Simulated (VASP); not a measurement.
# Li4SiN2 (P4/mmm) in VASP: single point with PBE

Aim: the single point of Li4SiN2 with PBE.

Program: VASP 6.6.1. These are calculated values, not measurements. Logs are shortened: lines on timing, memory, paths and dates and some standing lists are left out, and cuts for length are marked.

## 1. The cell of the first run

Symmetry: P4/mmm, No. 123, tetragonal system. Conventional cell: a = 5.662 Å, b = 5.662 Å, c = 3.578 Å, α = 90.00°, β = 90.00°, γ = 90.00°. Within 2.5 Å of Li (site symmetry m2m) lie 2 N at 1.87 to 2.13 Å. Within 2.4 Å of Si (site symmetry 4/mmm) lie 2 N at 1.79 Å. Within 2.4 Å of N (site symmetry 4/mmm) lie 2 Si at 1.79 Å and 4 Li at 2.13 Å. N (site symmetry 4/mmm) has 4 Li at 1.87 Å within 2.5 Å.

The cell was generated, and may not be a known phase.

## 2. Single point, PBE

File INCAR:

```
SYSTEM = Li4SiN2
ALGO = Normal ; EDIFF = 1E-6
ENCUT = 750 ; GGA = PE
GGA_COMPAT = .False. ; ISIF = 2
ISMEAR = 0 ; LASPH = .True.
LCHARG = .False. ; LREAL = .False.
LWAVE = .False. ; NBANDS = 22
NELM = 120 ; PREC = Accurate
SIGMA = 0.2
```

File KPOINTS:

```
k-points
0
Gamma
  3 3 5
  0 0 0
```

File POSCAR:

```
Li4SiN2
1.0
    5.6622719143      0.0000000000      0.0000000000
    0.0000000000      5.6622719143      0.0000000000
    0.0000000000      0.0000000000      3.5783196049
Li Si N
4 1 2
Direct
    0.7337808187      0.7337808187      0.0000000000
    0.2662191813      0.2662191813      0.0000000000
    0.2662191813      0.7337808187      0.0000000000
    0.7337808187      0.2662191813      0.0000000000
    0.0000000000      0.0000000000      0.5000000000
    0.0000000000      0.0000000000      0.0000000000
    0.5000000000      0.5000000000      0.0000000000
```

Potentials or basis: VASP PAW PBE potentials, release 64 (Li_sv, Si, N).

Launch:

```
$ cat potpaw_PBE.64/Li_sv/POTCAR potpaw_PBE.64/Si/POTCAR potpaw_PBE.64/N/POTCAR > POTCAR
$ mpirun -np 1 vasp_std > vasp.out
```

OUTCAR:

```text
SYSTEM = Li4SiN2
   EDIFF = 1E-6
   ENCUT = 750
   GGA = PE
   ISIF = 2
   ISMEAR = 0
   LASPH = .True.
   LREAL = .False.
   NELM = 120
   PREC = Accurate

 ion  position               nearest neighbor table
   1  0.734  0.734  0.000-   7 1.87   6 2.13   5 2.78   5 2.78
   2  0.266  0.266  0.000-   7 1.87   6 2.13   5 2.78   5 2.78
   3  0.266  0.734  0.000-   7 1.87   6 2.13   5 2.78   5 2.78
   4  0.734  0.266  0.000-   7 1.87   6 2.13   5 2.78   5 2.78
   5  0.000  0.000  0.500-   6 1.79   6 1.79   3 2.78   4 2.78   1 2.78   1 2.78   2 2.78   3 2.78
                             4 2.78   2 2.78
   6  0.000  0.000  0.000-   5 1.79   5 1.79   3 2.13   4 2.13   1 2.13   2 2.13
   7  0.500  0.500  0.000-   1 1.87   2 1.87   3 1.87   4 1.87

  LATTYP: Found a simple tetragonal cell.
 ALAT       =     5.6622719143
 C/A-ratio  =     0.6319582774

  Lattice vectors:

 A1 = (   5.6622719143,   0.0000000000,   0.0000000000)
 A2 = (   0.0000000000,   5.6622719143,   0.0000000000)
 A3 = (   0.0000000000,   0.0000000000,   3.5783196049)

Analysis of symmetry for initial positions (statically):
=====================================================================
 Subroutine PRICEL returns:
 Original cell was already a primitive cell.

 Routine SETGRP: Setting up the symmetry group for a
 simple tetragonal supercell.

 Subroutine GETGRP returns: Found 16 space group operations
 (whereof 16 operations were pure point group operations)
 out of a pool of 16 trial point group operations.

The static configuration has the point symmetry D_4h.

Analysis of symmetry for dynamics (positions and initial velocities):
=====================================================================
 Subroutine PRICEL returns:
 Original cell was already a primitive cell.

 Routine SETGRP: Setting up the symmetry group for a
 simple tetragonal supercell.

 Subroutine GETGRP returns: Found 16 space group operations
 (whereof 16 operations were pure point group operations)
 out of a pool of 16 trial point group operations.

The dynamic configuration has the point symmetry D_4h.

 Subroutine INISYM returns: Found 16 space group operations
 (whereof 16 operations are pure point group operations),
 and found     1 'primitive' translations

----------------------------------------------------------------------------------------

                                     Primitive cell
[... 88 lines left out ...]
   NSW    =      0    number of steps for IOM
   IBRION =     -1    ionic relax: 0-MD 1-quasi-New 2-CG
   NFREE  =      0    steps in history (QN), initial steepest desc. (CG)
   ISIF   =      2    stress and relaxation
   ISYM   =      2    0-nonsym 1-usesym 2-fastsym
   POTIM  = 0.5000    time-step for ionic-motion
   TEBEG  =    0.0;   TEEND  =   0.0 temperature during run
   PSTRESS=    0.0 pullay stress
   NELECT =      26.0000    total number of electrons
   NUPDOWN=      -1.0000    fix difference up-down
   EMIN   =  10.00;   EMAX   =-10.00  energy-range for DOS
   EFERMI =   0.00;   METHOD = LEGACY
   ISMEAR =     0;   SIGMA  =   0.20  broadening in eV -4-tet -1-fermi 0-gaus
   EFERMI_NEDOS =   21; number of points for ismear=-14 and -15
   IALGO  =     38    algorithm
   IMIX   =      4    mixing-type and parameters
     AMIX     =   0.40;   BMIX     =  1.00
     AMIX_MAG =   1.60;   BMIX_MAG =  1.00
  volume/ion in A,a.u.               =      16.39       110.60
  Fermi-wavevector in a.u.,A,eV,Ry     =   0.998112  1.886157 13.554487  0.996227
  Thomas-Fermi vector in A             =   2.130313
   LORBIT       =      0    0 simple, 1 ext, 2 COOP (PROOUT), +10 PAW based schemes
   GGA     = PE    functional components
   LHFCALC =     F    Hartree Fock is set to
   AEXX    =    0.0000 exact exchange contribution
   IVDW    =     0    specifies the selected vdW correction
   LEPSILON=     F    determine dielectric tensor
   LRPA    =     F    only Hartree local field effects (RPA)
 non-spin polarized calculation
 Gauss-broadening in eV      SIGMA  =   0.20
  energy-cutoff  :      750.00
  volume of cell :      114.73
 maximum number of plane-waves:      5374
 NGX is ok and might be reduce to    50

 number of electron      25.9999994 magnetization

 Free energy of the ion-electron system (eV)
  ---------------------------------------------------
  ext. energy  EPLUGINS =         0.00000000
  ---------------------------------------------------
  free energy    TOTEN  =       -29.34920899 eV

  energy without entropy =      -29.29208685  energy(sigma->0) =      -29.32064792

 E-fermi :   1.3851     XC(G=0):  -7.6899

 val. band max:        1.3283161440   @ k =   0.0000   0.0000   0.2000
 cond. band min:       1.4316424795   @ k =   0.3333   0.0000   0.4000
 fundamental gap:      0.1033263356
 Fermi energy:         1.3851431434

 k-point     1 :       0.0000    0.0000    0.0000
  band No.  band energies     occupation
      1     -43.7914      2.00000
      2     -43.7699      2.00000
      3     -43.7699      2.00000
      4     -43.7500      2.00000
      5     -14.9964      2.00000
      6     -10.1981      2.00000
[... 214 lines left out ...]
     21       8.7831      0.00000
     22       9.0876      0.00000

------------------------ aborting loop because EDIFF is reached ----------------------------------------

  FORCE on cell =-STRESS in cart. coord.  units (eV):
  Direction    XX          YY          ZZ          XY          YZ          ZX
  --------------------------------------------------------------------------------------
  -------------------------------------------------------------------------------------
  Total        0.0856560      0.0856560     -0.0270844      0.0000000     -0.0000000      0.0000000
  in kB        1.1962114      1.1962114     -0.3782411      0.0000000     -0.0000000      0.0000000
  external PRESSURE =       0.6713939 kB  Pullay stress =       0.0000000 kB

 VOLUME and BASIS-vectors are now :
 -----------------------------------------------------------------------------
  energy-cutoff  :      750.00
  volume of cell :      114.73
      direct lattice vectors                 reciprocal lattice vectors
     5.662271914  0.000000000  0.000000000     0.176607555  0.000000000  0.000000000
     0.000000000  5.662271914  0.000000000     0.000000000  0.176607555  0.000000000
     0.000000000  0.000000000  3.578319605     0.000000000  0.000000000  0.279460783

 POSITION                                       TOTAL-FORCE (eV/Angst)
 -----------------------------------------------------------------------------------
      4.15487      4.15487      0.00000         0.064657      0.064657      0.000000
      1.50741      1.50741      0.00000        -0.064657     -0.064657     -0.000000
      1.50741      4.15487      0.00000        -0.064657      0.064657      0.000000
      4.15487      1.50741      0.00000         0.064657     -0.064657     -0.000000
      0.00000      0.00000      1.78916         0.000000      0.000000     -0.000000
      0.00000      0.00000      0.00000         0.000000      0.000000     -0.000000
      2.83114      2.83114      0.00000         0.000000      0.000000     -0.000000
 -----------------------------------------------------------------------------------
    total drift:                                0.000000      0.000000      0.000000

  FREE ENERGIE OF THE ION-ELECTRON SYSTEM (eV)
  ---------------------------------------------------
  free  energy   TOTEN  =       -29.3492089899 eV

  energy  without entropy=      -29.2920868511  energy(sigma->0) =      -29.32064792
```

OSZICAR:

```text
N       E                     dE             d eps       ncg     rms          rms(c)
DAV:   1     0.171821437010E+03    0.17182E+03   -0.13534E+04   396   0.149E+03
DAV:   2    -0.825493168886E+01   -0.18008E+03   -0.16863E+03   472   0.337E+02
DAV:   3    -0.356848733120E+02   -0.27430E+02   -0.27192E+02   656   0.968E+01
DAV:   4    -0.383291877199E+02   -0.26443E+01   -0.26264E+01   676   0.321E+01
DAV:   5    -0.385213294784E+02   -0.19214E+00   -0.19213E+00   656   0.590E+00    0.159E+01
DAV:   6    -0.317597747503E+02    0.67616E+01   -0.10027E+02   510   0.318E+01    0.126E+01
DAV:   7    -0.301599732245E+02    0.15998E+01   -0.31434E+01   496   0.126E+01    0.585E+00
DAV:   8    -0.294849748358E+02    0.67500E+00   -0.21942E+00   468   0.612E+00    0.315E+00
DAV:   9    -0.293654847456E+02    0.11949E+00   -0.65401E-01   540   0.438E+00    0.107E+00
DAV:  10    -0.293493549827E+02    0.16130E-01   -0.12261E-01   566   0.171E+00    0.620E-01
DAV:  11    -0.293474896185E+02    0.18654E-02   -0.36292E-02   526   0.716E-01    0.233E-01
DAV:  12    -0.293490858942E+02   -0.15963E-02   -0.29428E-03   450   0.264E-01    0.450E-02
DAV:  13    -0.293491698605E+02   -0.83966E-04   -0.40732E-04   550   0.858E-02    0.234E-02
DAV:  14    -0.293492066908E+02   -0.36830E-04   -0.71741E-05   462   0.401E-02    0.100E-02
DAV:  15    -0.293492086889E+02   -0.19981E-05   -0.10373E-05   532   0.165E-02    0.186E-03
DAV:  16    -0.293492089899E+02   -0.30105E-06   -0.13258E-06   386   0.539E-03
   1 F= -.29349209E+02 E0= -.29320648E+02  d E =-.571221E-01
```

stdout:

```text
POSCAR found type information on POSCAR LiSiN
 POSCAR found :  3 types and       7 ions
 scaLAPACK will be used
 LDA part: xc-table for (Slater+PW92), standard interpolation
 POSCAR, INCAR and KPOINTS ok, starting setup
 FFT: planning ... GRIDC
 FFT: planning ... GRID_SOFT
 FFT: planning ... GRID
 WAVECAR not read
 entering main loop
```

Run time: 82 s. Hardware: 1 thread of Intel Xeon (Emerald Rapids), shared host; peak memory 0.3 GiB.

Results:

```
Free energy            : -29.3492 eV
Pressure               : 0.1 GPa
Largest force          : 0.091 eV/Å
Band gap on the k mesh : zero (bands 13 and 14 overlap by 0.66 eV)
```

Forces on the atoms (eV/Å):
```
Li   0.065  0.065  0.000
Li  -0.065 -0.065  0.000
Li  -0.065  0.065  0.000
Li   0.065 -0.065  0.000
Si   0.000  0.000  0.000
N    0.000  0.000  0.000
N    0.000  0.000  0.000
```

Caveat: the k points lie up to 0.37 Å⁻¹ apart, too coarse for converged energies and pressures of a metal.

The gap in the log of VASP goes by the Fermi energy; the results here count the filled bands.